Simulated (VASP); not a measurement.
# TaC (Fm-3m) in VASP: further runs

Runs on TaC. Level: PBE. Tasks: single point.

All numbers are computed with VASP 6.6.1; they aren't measurements. Logs are shortened: lines on timing, memory, paths and dates and some standing lists are left out, and cuts for length are marked.

## (1) The cell of the first run

Symmetry: Fm-3m, No. 225, cubic system. Conventional cell: a = 4.446 Å, b = 4.446 Å, c = 4.446 Å, α = 90.00°, β = 90.00°, γ = 90.00°. Within 2.9 Å of Ta (site symmetry m-3m) lie 6 C at 2.22 Å. Within 2.9 Å of C (site symmetry m-3m) lie 6 Ta at 2.22 Å.

## (2) Single point, PBE

INCAR reads:

```
ALGO = Normal
EDIFF = 1E-6
ENCUT = 600
GGA = PE
GGA_COMPAT = False
ISIF = 2
ISMEAR = 1
LASPH = True
LCHARG = False
LREAL = False
LWAVE = False
NBANDS = 14
NELM = 120
PREC = Accurate
SIGMA = 0.3
```

KPOINTS reads:

```
k-points
0
Gamma
  13 13 13
```

POSCAR reads:

```
TaC
1.0
    0.0000000000      2.2230000000      2.2230000000
    2.2230000000      0.0000000000      2.2230000000
    2.2230000000      2.2230000000      0.0000000000
Ta C
1 1
Direct
    0.0000000000      0.0000000000      0.0000000000
    0.5000000000      0.5000000000      0.5000000000
```

Potentials or basis: VASP PAW PBE potentials, release 64 (Ta_pv, C).

On the command line:

```sh
$ cat potpaw_PBE.64/Ta_pv/POTCAR potpaw_PBE.64/C/POTCAR > POTCAR
$ mpirun -np 1 vasp_std > vasp.out
```

OUTCAR:

```text
EDIFF = 1E-6
   ENCUT = 600
   GGA = PE
   ISIF = 2
   ISMEAR = 1
   LASPH = True
   LREAL = False
   NELM = 120
   PREC = Accurate

 ion  position               nearest neighbor table
   1  0.000  0.000  0.000-   2 2.22   2 2.22   2 2.22   2 2.22   2 2.22   2 2.22
   2  0.500  0.500  0.500-   1 2.22   1 2.22   1 2.22   1 2.22   1 2.22   1 2.22

  LATTYP: Found a face centered cubic cell.
 ALAT       =     4.4460000000

  Lattice vectors:

 A1 = (   0.0000000000,   2.2230000000,   2.2230000000)
 A2 = (   2.2230000000,   0.0000000000,   2.2230000000)
 A3 = (   2.2230000000,   2.2230000000,   0.0000000000)

Analysis of symmetry for initial positions (statically):
=====================================================================
 Subroutine PRICEL returns:
 Original cell was already a primitive cell.

 Routine SETGRP: Setting up the symmetry group for a
 face centered cubic supercell.

 Subroutine GETGRP returns: Found 48 space group operations
 (whereof 48 operations were pure point group operations)
 out of a pool of 48 trial point group operations.

The static configuration has the point symmetry O_h .

Analysis of symmetry for dynamics (positions and initial velocities):
=====================================================================
 Subroutine PRICEL returns:
 Original cell was already a primitive cell.

 Routine SETGRP: Setting up the symmetry group for a
 face centered cubic supercell.

 Subroutine GETGRP returns: Found 48 space group operations
 (whereof 48 operations were pure point group operations)
 out of a pool of 48 trial point group operations.

The dynamic configuration has the point symmetry O_h .

 Subroutine INISYM returns: Found 48 space group operations
 (whereof 48 operations are pure point group operations),
 and found     1 'primitive' translations

----------------------------------------------------------------------------------------

                                     Primitive cell

  volume of cell :      21.9709

  direct lattice vectors                    reciprocal lattice vectors
     0.000000000  2.223000000  2.223000000    -0.224921278  0.224921278  0.224921278
     2.223000000  0.000000000  2.223000000     0.224921278 -0.224921278  0.224921278
     2.223000000  2.223000000  0.000000000     0.224921278  0.224921278 -0.224921278

  length of vectors
     3.143796749  3.143796749  3.143796749     0.389575080  0.389575080  0.389575080

  position of ions in fractional coordinates (direct lattice)
     0.000000000  0.000000000  0.000000000
     0.500000000  0.500000000  0.500000000

  ion indices of the primitive-cell ions
   primitive index   ion index
                 1           1
                 2           2

----------------------------------------------------------------------------------------

 KPOINTS: k-points

Automatic generation of k-mesh.
 Grid dimensions read from file:
 generate k-points for:   13   13   13

 Generating k-lattice:

  Cartesian coordinates                     Fractional coordinates (reciprocal lattice)
    -0.017301637  0.017301637  0.017301637     0.076923077  0.000000000  0.000000000
     0.017301637 -0.017301637  0.017301637     0.000000000  0.076923077  0.000000000
     0.017301637  0.017301637 -0.017301637     0.000000000  0.000000000  0.076923077

  Length of vectors
     0.029967314  0.029967314  0.029967314

  Shift w.r.t. Gamma in fractional coordinates (k-lattice)
     0.000000000  0.000000000  0.000000000

 Subroutine IBZKPT returns following result:
 ===========================================

 Found     84 irreducible k-points:

 Following reciprocal coordinates:
            Coordinates               Weight
  0.000000  0.000000  0.000000      1.000000
  0.076923  0.000000  0.000000      8.000000
  0.153846  0.000000  0.000000      8.000000
  0.230769  0.000000  0.000000      8.000000
  0.307692  0.000000  0.000000      8.000000
  0.384615  0.000000  0.000000      8.000000
[... 16 lines left out ...]
  0.384615  0.153846  0.000000     24.000000
  0.461538  0.153846  0.000000     24.000000
 [... further k-points ...]
   k-points           NKPTS =     84   k-points in BZ     NKDIM =     84   number of bands    NBANDS=     14
   number of dos      NEDOS =    301   number of ions     NIONS =      2
   total plane-waves  NPLWV =  21952
   dimension x,y,z NGX =    28 NGY =   28 NGZ =   28
   dimension x,y,z NGXF=    56 NGYF=   56 NGZF=   56
   ions per type =               1   1
   NGX,Y,Z   is equivalent  to a cutoff of  14.81, 14.81, 14.81 a.u.
   NGXF,Y,Z  is equivalent  to a cutoff of  29.61, 29.61, 29.61 a.u.
 SYSTEM =  unknown system
   PREC   = accura    normal or accurate (medium, high low for compatibility)
   ISTART =      0    job   : 0-new  1-cont  2-samecut
   ICHARG =      2    charge: 1-file 2-atom 10-const
   ISPIN  =      1    spin polarized calculation?
   LNONCOLLINEAR =      F non collinear calculations
   LSORBIT =      F    spin-orbit coupling
   LASPH  =      T    aspherical Exc in radial PAW
   ENCUT  =  600.0 eV  44.10 Ry    6.64 a.u.   6.28  6.28  6.28*2*pi/ulx,y,z
   NELM   =    120;   NELMIN=  2; NELMDL= -5     # of ELM steps
   EDIFF  = 0.1E-05   stopping-criterion for ELM
   LREAL  =      F    real-space projection
   EDIFFG = 0.1E-04   stopping-criterion for IOM
   NSW    =      0    number of steps for IOM
   IBRION =     -1    ionic relax: 0-MD 1-quasi-New 2-CG
   NFREE  =      0    steps in history (QN), initial steepest desc. (CG)
   ISIF   =      2    stress and relaxation
   ISYM   =      2    0-nonsym 1-usesym 2-fastsym
   POTIM  = 0.5000    time-step for ionic-motion
   TEBEG  =    0.0;   TEEND  =   0.0 temperature during run
   PSTRESS=    0.0 pullay stress
   NELECT =      15.0000    total number of electrons
   NUPDOWN=      -1.0000    fix difference up-down
   EMIN   =  10.00;   EMAX   =-10.00  energy-range for DOS
   EFERMI =   0.00;   METHOD = LEGACY
   ISMEAR =     1;   SIGMA  =   0.30  broadening in eV -4-tet -1-fermi 0-gaus
   EFERMI_NEDOS =   21; number of points for ismear=-14 and -15
   IALGO  =     38    algorithm
   IMIX   =      4    mixing-type and parameters
     AMIX     =   0.40;   BMIX     =  1.00
     AMIX_MAG =   1.60;   BMIX_MAG =  1.00
  volume/ion in A,a.u.               =      10.99        74.13
  Fermi-wavevector in a.u.,A,eV,Ry     =   1.441526  2.724089 28.272865  2.077997
  Thomas-Fermi vector in A             =   2.560148
   LORBIT       =      0    0 simple, 1 ext, 2 COOP (PROOUT), +10 PAW based schemes
   GGA     = PE    functional components
   LHFCALC =     F    Hartree Fock is set to
   AEXX    =    0.0000 exact exchange contribution
   IVDW    =     0    specifies the selected vdW correction
   LEPSILON=     F    determine dielectric tensor
   LRPA    =     F    only Hartree local field effects (RPA)
 non-spin polarized calculation
 Methfessel and Paxton  Order N= 1 SIGMA  =   0.30
  energy-cutoff  :      600.00
  volume of cell :       21.97
 maximum number of plane-waves:       748
 NGX is ok and might be reduce to    28

 number of electron      14.9999999 magnetization

 Free energy of the ion-electron system (eV)
  ---------------------------------------------------
  ext. energy  EPLUGINS =         0.00000000
  ---------------------------------------------------
  free energy    TOTEN  =       -22.19616413 eV

  energy without entropy =      -22.20170029  energy(sigma->0) =      -22.19800952

 E-fermi :   8.4835     XC(G=0): -13.2356

 val. band max:        8.4515379666   @ k =   0.0769   0.0000   0.0000
 cond. band min:       8.5472308322   @ k =  -0.2308   0.0769   0.0000
 fundamental gap:      0.0956928656
 Fermi energy:         8.4834574892

 k-point     1 :       0.0000    0.0000    0.0000
  band No.  band energies     occupation
      1     -26.5937      2.00000
      2     -26.5937      2.00000
      3     -26.5937      2.00000
      4      -6.4033      2.00000
      5       7.1135      2.00000
      6       7.1135      2.00000
      7       7.1135      2.00000
      8       7.9762      2.03791
      9       7.9762      2.03791
     10       7.9762      2.03791
     11       9.1196     -0.01063
     12       9.1196     -0.01063
     13      15.1091      0.00000
     14      18.5157      0.00000

 k-point     2 :       0.0769    0.0000    0.0000
  band No.  band energies     occupation
      1     -26.6382      2.00000
      2     -26.5982      2.00000
      3     -26.5982      2.00000
      4      -6.2347      2.00000
      5       6.2864      2.00000
      6       6.6791      2.00000
      7       6.6791      2.00000
      8       7.6044      2.00027
      9       7.6044      2.00027
     10       8.4515      1.17896
     11      10.2607     -0.00000
     12      10.2607     -0.00000
     13      15.4323      0.00000
     14      18.9412      0.00000

 k-point     3 :       0.1538    0.0000    0.0000
  band No.  band energies     occupation
      1     -26.7596      2.00000
      2     -26.6105      2.00000
      3     -26.6105      2.00000
      4      -5.7488      2.00000
      5       4.9526      2.00000
      6       5.5564      2.00000
      7       5.5564      2.00000
      8       7.9755      2.03769
      9       7.9755      2.03769
     10       8.9297     -0.05641
     11      11.9913     -0.00000
     12      11.9913     -0.00000
     13      16.2157      0.00000
     14      20.0602      0.00000
[... 324 lines left out ...]
 k-point    23 :       0.3846    0.1538    0.0000
  band No.  band energies     occupation
      1     -27.1310      2.00000
      2     -26.7187      2.00000
      3     -26.7109      2.00000
      4      -3.6580      2.00000
      5       1.6313      2.00000
      6       3.5899      2.00000
      7       4.2726      2.00000
      8       8.0217      2.05176
      9      11.0221     -0.00000
     10      11.6383     -0.00000
     11      14.3125     -0.00000
     12      15.9511      0.00000
     13      18.5719      0.00000
     14      21.2783      0.00000

 k-point    24 :       0.4615    0.1538    0.0000
  band No.  band energies     occupation
      1     -27.2271      2.00000
      2     -26.7512      2.00000
      3     -26.7130      2.00000
      4      -2.9210      2.00000
      5       0.8998      2.00000
      6       3.2569      2.00000
      7       3.7053      2.00000
      8       8.9407     -0.05314
      9      11.4596     -0.00000
     10      12.0879     -0.00000
     11      15.7266      0.00000
     12      15.8084      0.00000
     13      18.6262      0.00000
     14      20.7930      0.00000

 [... further k-points ...]

------------------------ aborting loop because EDIFF is reached ----------------------------------------

  FORCE on cell =-STRESS in cart. coord.  units (eV):
  Direction    XX          YY          ZZ          XY          YZ          ZX
  --------------------------------------------------------------------------------------
  -------------------------------------------------------------------------------------
  Total        0.9972696      0.9972696      0.9972696      0.0000000      0.0000000      0.0000000
  in kB       72.7234977     72.7234977     72.7234977      0.0000000      0.0000000      0.0000000
  external PRESSURE =      72.7234977 kB  Pullay stress =       0.0000000 kB

 VOLUME and BASIS-vectors are now :
 -----------------------------------------------------------------------------
  energy-cutoff  :      600.00
  volume of cell :       21.97
      direct lattice vectors                 reciprocal lattice vectors
     0.000000000  2.223000000  2.223000000    -0.224921278  0.224921278  0.224921278
     2.223000000  0.000000000  2.223000000     0.224921278 -0.224921278  0.224921278
     2.223000000  2.223000000  0.000000000     0.224921278  0.224921278 -0.224921278

 POSITION                                       TOTAL-FORCE (eV/Angst)
 -----------------------------------------------------------------------------------
      0.00000      0.00000      0.00000         0.000000      0.000000      0.000000
      2.22300      2.22300      2.22300        -0.000000     -0.000000     -0.000000
 -----------------------------------------------------------------------------------
    total drift:                                0.000000      0.000000      0.000000

  FREE ENERGIE OF THE ION-ELECTRON SYSTEM (eV)
  ---------------------------------------------------
  free  energy   TOTEN  =       -22.1961641348 eV

  energy  without entropy=      -22.2017002946  energy(sigma->0) =      -22.19800952
```

It took 77 s on 1 thread of Intel Xeon 8259CL, shared host; peak memory 0.15 GiB.

Results:

| Quantity | Value |
| --- | --- |
| Free energy | -22.1962 eV |
| Pressure | 7.3 GPa |
| Band gap on the k mesh | zero (an odd number of electrons rules out a gap without spin polarisation) |

Caveat: the cell stands under pressure; spin-orbit coupling is left out, which moves the levels of the heavy elements; an odd number of electrons without spin polarisation forces a metal; a magnetic or distorted state may lie lower.

## (3) Single point, PBE

INCAR reads:

```
PREC = Accurate
ENCUT = 600
EDIFF = 1E-6
ISMEAR = 1
SIGMA = 0.2
LREAL = F
LASPH = T
NELM = 120
ALGO = Normal
ISIF = 2
LWAVE = F
LCHARG = F
GGA = PE
NBANDS = 14
GGA_COMPAT = F
```

KPOINTS reads:

```
Automatic mesh
0
Gamma
  13 13 13
```

POSCAR is that of step 2.

Potentials or basis: VASP PAW PBE potentials, release 64 (Ta_pv, C).

On the command line:

```sh
$ cat potpaw_PBE.64/Ta_pv/POTCAR potpaw_PBE.64/C/POTCAR > POTCAR
$ mpirun -np 1 vasp_std > vasp.out
```

It took 74 s on 1 thread of Intel Xeon 8259CL, shared host; peak memory 0.15 GiB.

Results (log left out):

```
Free energy            : -22.1976 eV
Pressure               : 7.3 GPa
Band gap on the k mesh : zero (an odd number of electrons rules out a gap without spin polarisation)
```

Levels at points of the mesh, in eV from the Fermi level:
```csv
k point,band 5,band 6,band 7,band 8,band 9,band 10,band 11,band 12
"(0.00, 0.00, 0.00)",-1.36,-1.36,-1.36,-0.49,-0.49,-0.49,0.65,0.65
```

Caveat: the cell stands under pressure; spin-orbit coupling is left out, which moves the levels of the heavy elements; an odd number of electrons without spin polarisation forces a metal; a magnetic or distorted state may lie lower.

## (4) Single point, PBE

INCAR reads:

```
SYSTEM = TaC
PREC = Accurate ; ENCUT = 600
EDIFF = 1E-6 ; ISMEAR = 1
SIGMA = 0.1 ; LREAL = .FALSE.
LASPH = .TRUE. ; NELM = 120
ALGO = Normal ; ISIF = 2
LWAVE = .FALSE. ; LCHARG = .FALSE.
GGA = PE ; NBANDS = 14
GGA_COMPAT = .FALSE.
```

KPOINTS reads:

```
Automatic mesh
0
G
  13 13 13
  0 0 0
```

POSCAR is that of step 3.

Potentials or basis: VASP PAW PBE potentials, release 64 (Ta_pv, C).

On the command line:

```sh
$ cat potpaw_PBE.64/Ta_pv/POTCAR potpaw_PBE.64/C/POTCAR > POTCAR
$ mpirun -np 1 vasp_std > vasp.out
```

OUTCAR:

```text
SYSTEM = TaC
   PREC = Accurate
   ENCUT = 600
   EDIFF = 1E-6
   ISMEAR = 1
   LREAL = .FALSE.
   LASPH = .TRUE.
   NELM = 120
   ISIF = 2
   GGA = PE

 ion  position               nearest neighbor table
   1  0.000  0.000  0.000-   2 2.22   2 2.22   2 2.22   2 2.22   2 2.22   2 2.22
   2  0.500  0.500  0.500-   1 2.22   1 2.22   1 2.22   1 2.22   1 2.22   1 2.22

  LATTYP: Found a face centered cubic cell.
 ALAT       =     4.4460000000

  Lattice vectors:

 A1 = (   0.0000000000,   2.2230000000,   2.2230000000)
 A2 = (   2.2230000000,   0.0000000000,   2.2230000000)
[... 595 lines left out ...]

  FORCE on cell =-STRESS in cart. coord.  units (eV):
  Direction    XX          YY          ZZ          XY          YZ          ZX
  --------------------------------------------------------------------------------------
  -------------------------------------------------------------------------------------
  Total        1.0027456      1.0027456      1.0027456      0.0000000      0.0000000     -0.0000000
  in kB       73.1228280     73.1228280     73.1228280      0.0000000      0.0000000     -0.0000000
  external PRESSURE =      73.1228280 kB  Pullay stress =       0.0000000 kB

 VOLUME and BASIS-vectors are now :
 -----------------------------------------------------------------------------
  energy-cutoff  :      600.00
  volume of cell :       21.97
      direct lattice vectors                 reciprocal lattice vectors
     0.000000000  2.223000000  2.223000000    -0.224921278  0.224921278  0.224921278
     2.223000000  0.000000000  2.223000000     0.224921278 -0.224921278  0.224921278
     2.223000000  2.223000000  0.000000000     0.224921278  0.224921278 -0.224921278

 POSITION                                       TOTAL-FORCE (eV/Angst)
 -----------------------------------------------------------------------------------
      0.00000      0.00000      0.00000         0.000000     -0.000000     -0.000000
      2.22300      2.22300      2.22300        -0.000000      0.000000      0.000000
 -----------------------------------------------------------------------------------
    total drift:                                0.000000      0.000000      0.000000

  FREE ENERGIE OF THE ION-ELECTRON SYSTEM (eV)
  ---------------------------------------------------
  free  energy   TOTEN  =       -22.1976105909 eV

  energy  without entropy=      -22.1971339435  energy(sigma->0) =      -22.19745171
```

Run time: 73 s. Hardware: 1 thread of Intel Xeon 8259CL, shared host; peak memory 0.15 GiB.

What came out:

```yaml
Free_energy: -22.1976 eV
Pressure: 7.3 GPa
Band_gap_on_the_k_mesh: zero (an odd number of electrons rules out a gap without spin polarisation)
```

Levels at points of the mesh, in eV from the Fermi level:
| k point | band 4 | band 5 | band 6 | band 7 | band 8 | band 9 | band 10 | band 11 | band 12 | band 13 |
| --- | --- | --- | --- | --- | --- | --- | --- | --- | --- | --- |
| (0.00, 0.00, 0.00) | -14.86 | -1.35 | -1.35 | -1.35 | -0.48 | -0.48 | -0.48 | 0.66 | 0.66 | 6.65 |

Caveat: the cell stands under pressure; spin-orbit coupling is left out, which moves the levels of the heavy elements; an odd number of electrons without spin polarisation forces a metal; a magnetic or distorted state may lie lower.

## (5) Single point, PBE

INCAR reads:

```
ALGO = Normal
EDIFF = 1E-6
ENCUT = 600
GGA = PE
GGA_COMPAT = False
ISIF = 2
ISMEAR = 1
LASPH = True
LCHARG = True
LELF = True
LREAL = False
LVHAR = True
LWAVE = False
NBANDS = 14
NELM = 120
PREC = Accurate
SIGMA = 0.05
```

KPOINTS reads:

```
k-points
0
Gamma
  13 13 13
```

POSCAR is that of step 4.

On the command line:

```sh
$ cat potpaw_PBE.64/Ta_pv/POTCAR potpaw_PBE.64/C/POTCAR > POTCAR
$ mpirun -np 1 vasp_std > vasp.out
```

Wall time 77 s (1 thread of Intel Xeon 8259CL, shared host); peak memory 0.15 GiB.

Results (log left out):

| Quantity | Value |
| --- | --- |
| Free energy | -22.1974 eV |
| Pressure | 7.3 GPa |
| Band gap on the k mesh | zero (an odd number of electrons rules out a gap without spin polarisation) |

Levels at points of the mesh, in eV from the Fermi level:
```
           k point  band 6  band 7  band 8  band 9  band 10  band 11
(0.00, 0.00, 0.00)   -1.34   -1.34   -0.47   -0.47    -0.47     0.67
```

Caveat: the cell stands under pressure; spin-orbit coupling is left out, which moves the levels of the heavy elements; an odd number of electrons without spin polarisation forces a metal; a magnetic or distorted state may lie lower.

## (6) The runs side by side

| smearing | gap on the mesh (eV) | pressure (GPa) |
| --- | --- | --- |
| methfessel-paxton 0.3 eV | none | 7.3 |
| methfessel-paxton 0.2 eV | none | 7.3 |
| methfessel-paxton 0.1 eV | none | 7.3 |
| methfessel-paxton 0.05 eV | none | 7.3 |

Alike in all rows: task single point; level PBE; potentials or basis VASP PAW PBE potentials, release 64 (Ta_pv, C); no spin polarisation; cell as given; k mesh 13 × 13 × 13; cutoff (eV) 600.

Caveats: the cell stands under pressure; spin-orbit coupling is left out, which moves the levels of the heavy elements; an odd number of electrons without spin polarisation forces a metal; a magnetic or distorted state may lie lower.

Absolute energies hang on the potentials; compare differences alone.

The gap in the log of VASP goes by the Fermi energy; the results here count the filled bands.